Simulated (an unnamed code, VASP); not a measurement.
## WS2 in VASP and in the unnamed code

```xyz
3
Lattice="3.1581 -0.1026 0.0005 -1.6679 2.7595 -0.0109 0.0028 -0.0662 17.9309" Properties=species:S:1:pos:R:3 pbc="T T T"
W     0.0481    1.6888   -0.0771
S     1.5296    0.6999   16.4278
S     1.4648    1.0534    1.5665
```

Change from the starting cell: all atoms moved at random, sigma 0.1 Å a component, cell strained at random, sigma 0.03.

Alike in both runs: task single point; functional PBEsol; k mesh 12 × 12 × 2; occupations gaussian, width 0.05 eV; no spin polarisation.

|  | VASP | unnamed code |
| --- | --- | --- |
| version | VASP 6.6.1 | unnamed code |
| potentials or method | VASP PAW PBE potentials, release 64 (W_sv, S) | scalar-relativistic, plane waves, PAW |
| plane-wave cutoff (eV) | 520 | 420 |
| valence electrons in the cell | 26 | 26 |

|  | VASP | unnamed code | unnamed code less VASP |
| --- | --- | --- | --- |
| gap on the k mesh at the Fermi level (eV) | 1.36 | 1.36 | -0.002 |
| least direct gap on the mesh (eV) | 1.39 | 1.38 | -0.012 |
| rms of the force components (eV/Å) | 2.119 | 2.110 | -0.0083 |

VASP's potentials were made for PBE, not for PBEsol. Atom by atom the forces differ by 0.013 eV/Å (rms over components). The functional is the same, so the differences come from potentials, cutoffs and numerics.

Spin-orbit coupling is off throughout.

Time and hardware:

- unnamed code: 28 s of wall time on 1 thread of an Arm Neoverse V2, started by `dft run input.yaml --threads 1 --pin off --max-ram 2560MiB --backend cpu --events-out ev --progress --plain --runs-dir out`.

Each time is that of a single run on a host shared with other jobs, which can slow it. A time includes anything else that the run computed. The unnamed code was a development build. These times show the scale of the cost.
